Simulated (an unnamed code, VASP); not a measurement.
Te4O in VASP and in the unnamed code

File INCAR:

```
PREC     = Accurate       # precision mode
ENCUT    = 600            # plane-wave cutoff, eV
EDIFF    = 1E-6           # SCF threshold, eV
ISMEAR   = 0              # smearing method
SIGMA    = 0.1            # smearing width, eV
LREAL    = F              # projectors in reciprocal space
LASPH    = T              # aspherical terms in the spheres
NELM     = 60             # most SCF steps
ALGO     = Normal         # electronic algorithm
ISIF     = 3              # what is computed and relaxed
LWAVE    = F              # write WAVECAR
LCHARG   = F              # write CHGCAR
GGA      = PE             # functional
IBRION   = 2              # ionic algorithm
NSW      = 100            # ionic steps
EDIFFG   = -0.01          # ionic threshold
```

Contents of KPOINTS:

```
regular mesh
0
Gamma
  8 8 8
```

The input POSCAR:

```
Te4O
1.0
    4.9438848799      0.0000000000      0.0000000000
    0.0000000000      4.9438848799      0.0000000000
    0.0000000000      0.0000000000      4.9438848799
Te O
4 1
Direct
    0.0000000000      0.5000000000      0.5000000000
    0.5000000000      0.5000000000      0.0000000000
    0.5000000000      0.0000000000      0.5000000000
    0.0000000000      0.0000000000      0.0000000000
    0.5000000000      0.5000000000      0.5000000000
```

Input for the unnamed code:

```yaml
crystal:
  lattice:
    - [4.9438848799, 0.0, 0.0]
    - [0.0, 4.9438848799, 0.0]
    - [0.0, 0.0, 4.9438848799]
  atoms:
    - { symbol: Te, position: [0.0, 0.5, 0.5] }
    - { symbol: Te, position: [0.5, 0.5, 0.0] }
    - { symbol: Te, position: [0.5, 0.0, 0.5] }
    - { symbol: Te, position: [0.0, 0.0, 0.0] }
    - { symbol: O, position: [0.5, 0.5, 0.5] }
basis:
  ecutwfc: 420
kpoints:
  mp_grid: { grid: [8, 8, 8] }
hamiltonian:
  xc: pbe
scf:
  occupations: { method: gaussian, width: 0.1 }
output:
  forces: true
  stress: true
  eigenvalues: true
  write_density: true
  write_potential: true
  elf: true
  volumetric_format: npy
relax:
  adjacent_minimum: "off"
  f_tol: 0.01
  max_steps: 80
  cell: { stress_tol: 0.05 }
```

Change from the starting cell: species swapped into the Fe4N type (Pm-3m, No. 221).

Alike in both runs: task relaxation of cell and atoms; functional PBE; k mesh 8 × 8 × 8; occupations gaussian, width 0.1 eV; no spin polarisation.

```csv
,VASP,unnamed code
version,VASP 6.6.1,unnamed code
potentials or method,"VASP PAW PBE potentials, release 64 (Te, O)","scalar-relativistic, plane waves, PAW"
plane-wave cutoff (eV),600,420
valence electrons in the cell,30,70
```

```tsv
	VASP	unnamed code	unnamed code less VASP
gap on the k mesh at the Fermi level, each at its own relaxed structure (eV)	none	none	-
relaxed volume (Å³/atom)	24.15	24.24	+0.092
relaxed length of the cell vector where the two differ most in proportion (Å)	4.943	4.949	+0.0063
```

A gap of «none» marks a metal or a gap that the smearing closes. VASP's potentials hold 30 valence electrons a cell and the unnamed code's 70, so a difference there can come from the potentials and not from the codes.

Spin-orbit coupling is off throughout.

Time and hardware:

|  | VASP | unnamed code |
| --- | --- | --- |
| wall time | not given | 51 s |
| run on | 1 core | 1 thread |
| processor | Intel Xeon Platinum 8488C (Sapphire Rapids) | Arm Neoverse V1 |
| launch command | `mpirun -np 1 vasp_std > vasp.out` | `dft run input.yaml --threads 1 --pin off --max-ram 2560MiB --backend cpu --events-out ev --progress --plain --runs-dir out` |

Each run was timed once on a host shared with other jobs, which can slow it. The unnamed code's time covers its whole relaxation, of 4 steps. The unnamed code was a development build.
